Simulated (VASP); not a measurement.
A run of VASP 6.6.1 is set up as follows.

The input INCAR:

```
PREC = Accurate
ENCUT = 520
EDIFF = 1E-6
ISMEAR = -1
SIGMA = 0.02
LREAL = False
LASPH = True
NELM = 120
ALGO = Normal
ISIF = 2
LWAVE = False
LCHARG = False
LDIPOL = True
IDIPOL = 3
DIPOL = 0.5 0.5 0.303
GGA = PE
NBANDS = 20
GGA_COMPAT = False
NELMDL = -8
```

Contents of KPOINTS:

```
Automatic mesh
0
Gamma
  6 6 1
```

The input POSCAR:

```
MoSeO
1.0
    3.1195298631      0.0000000000      0.0000000000
   -1.5597649316      2.7015921093      0.0000000000
    0.0000000000      0.0000000000     29.7142257640
Mo O Se
1 1 1
Direct
    0.0000000000      0.0000000000      0.3116551365
    0.3333333333      0.6666666667      0.3452924614
    0.6666666667      0.3333333333      0.2517080815
```

Potentials or basis: VASP PAW PBE potentials, release 64 (Mo_sv, O, Se).

Command:

```console
$ cat potpaw_PBE.64/Mo_sv/POTCAR potpaw_PBE.64/O/POTCAR potpaw_PBE.64/Se/POTCAR > POTCAR
$ mpirun -np 1 vasp_std > vasp.out
```

**Question.** Estimate the band gap on the k mesh.

**Answer.** Zero (bands 13 and 14 overlap by 0.08 eV).

**Question.** Predict the largest force.

**Answer.** 0.379 eV/Å.

Forces in eV/Å, atoms in the order of the input:
```
Mo   0.000  0.000 -0.157
O    0.000  0.000  0.379
Se   0.000  0.000 -0.222
```

Caveat: the k points lie up to 0.39 Å⁻¹ apart.

The PBE single point behind this (3 atoms in its input) needed 88 s of wall time on one MPI rank of Intel Xeon 8481C. The host was shared, so the time is rough.
